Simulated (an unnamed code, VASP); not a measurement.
# Two plane-wave programs on Si7PdC8

```
Pd Si C
1.0
     0.00000    4.35800    4.35800
     4.35800    0.00000    4.35800
     4.35800    4.35800    0.00000
Pd Si C
1 7 8
Direct
  0.99851 0.00148 0.00013
  0.99598 0.99940 0.50237
  0.99602 0.50396 0.99776
  0.99602 0.50395 0.50237
  0.50062 0.99942 0.99774
  0.50059 0.99944 0.50229
  0.50064 0.50396 0.99774
  0.49829 0.50171 0.50005
  0.13313 0.13652 0.13489
  0.13306 0.13648 0.59570
  0.13319 0.59708 0.13491
  0.12399 0.62646 0.62483
  0.59405 0.13647 0.13475
  0.62304 0.12741 0.62481
  0.62307 0.62647 0.12574
  0.62307 0.62649 0.62480
```

Alike in both runs: task single point; functional PBEsol; k mesh 3 × 3 × 3; occupations gaussian, width 0.05 eV; collinear spin; Hubbard terms Pd d U = 2.0 eV.

|  | VASP | unnamed code |
| --- | --- | --- |
| version | VASP 6.6.1 | unnamed code |
| potentials or method | VASP PAW PBE potentials, release 64 (Pd, Si, C) | scalar-relativistic, plane waves, PAW |
| plane-wave cutoff (eV) | 520 | 420 |
| valence electrons in the cell | 70 | 78 |

|  | VASP | unnamed code | unnamed code less VASP |
| --- | --- | --- | --- |
| gap on the k mesh at the Fermi level (eV) | none | none | - |
| pressure (GPa) | 6.9 | 7.5 | +0.55 |
| rms of the force components (eV/Å) | 0.088 | 0.002 | -0.0859 |

VASP's potentials were made for PBE, not for PBEsol. The programs project onto different local orbitals, so the same U acts differently, and such runs can settle in different states. Atom by atom the forces differ by 0.087 eV/Å (rms over components). A gap of «none» marks a metal or a gap that the smearing closes. VASP's potentials hold 70 valence electrons a cell and the unnamed code's 78, so a difference there can come from the potentials and not from the codes. The unnamed code's warnings: filled band counts differ across k points, seeded moment not kept, specified occupation not kept.

The k mesh is coarse, so the values compare programs but aren't converged.

Run times:

- unnamed code: 17 s of wall time on 4 threads of an Intel Xeon 6975P-C (Granite Rapids), started by `dft run input.yaml --threads 4 --pin off --max-ram 8192MiB --backend cpu --events-out ev --progress --plain --runs-dir out`.

Each time is that of a single run on a host shared with other jobs, which can slow it. A run may also have computed things that aren't shown. The unnamed code was a development build. These times show the scale of the cost.
